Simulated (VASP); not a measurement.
Write the native input for VASP 6.6.1 that does the following.

* Task: single point
* Functional: r2SCAN
* Potentials or basis: VASP PAW PBE potentials, release 64 (H)
* Cutoff: 440 eV
* k mesh: 1 × 1 × 1
* Occupations: gaussian, width 0.01 eV
* Spin: no spin polarisation
* Dipole correction: no
* Further INCAR settings: ALGO = Normal; EDIFF = 1e-06; NBANDS = 8

The system is H2, in a box.

```
CELL_PARAMETERS angstrom
8.00000 0.00000 0.00000
0.00000 8.00000 0.00000
0.00000 0.00000 8.00000
ATOMIC_POSITIONS crystal
H 0.50000 0.50000 0.45625
H 0.50000 0.50000 0.54375
```

The input as run:

POSCAR

```
H
1.0
    8.0000000000      0.0000000000      0.0000000000
    0.0000000000      8.0000000000      0.0000000000
    0.0000000000      0.0000000000      8.0000000000
H
2
Direct
    0.5000000000      0.5000000000      0.4562500000
    0.5000000000      0.5000000000      0.5437500000
```

INCAR.step1

```
PREC = Accurate ; ENCUT = 440
ISMEAR = 0 ; SIGMA = 0.01
LREAL = False ; LASPH = True
NELM = 120 ; NBANDS = 8
GGA = PE ; ALGO = Normal
EDIFF = 1E-5 ; LWAVE = True
LCHARG = False ; GGA_COMPAT = False
NELMDL = -8
```

INCAR.step2

```
PREC = Accurate ; ENCUT = 440
EDIFF = 1E-6 ; ISMEAR = 0
SIGMA = 0.01 ; LREAL = False
LASPH = True ; NELM = 120
ALGO = Normal ; ISIF = 2
LWAVE = False ; LCHARG = False
METAGGA = R2SCAN ; LMIXTAU = True
NBANDS = 8 ; ISTART = 1
GGA_COMPAT = False
```

KPOINTS

```
regular mesh
0
Gamma
  1 1 1
```

Potentials or basis: VASP PAW PBE potentials, release 64 (H).

Launch:

```bash
$ cat potpaw_PBE.64/H/POTCAR > POTCAR
$ cp INCAR.step1 INCAR
$ mpirun -np 1 vasp_gam > vasp.out
$ cp INCAR.step2 INCAR
$ mpirun -np 1 vasp_gam > vasp.out
```

It gave:

```json
{
  "Largest force": "1.738 eV/Å",
  "Gap between the frontier levels": "11.14 eV"
}
```

Caveat: the PAW data sets were made with another functional, which shifts forces and pressure a little.

Run time: 97 s on 1 thread of AMD EPYC 7R43 64-Core Processor (Zen 3), with other jobs on the host, peak memory 0.36 GiB.
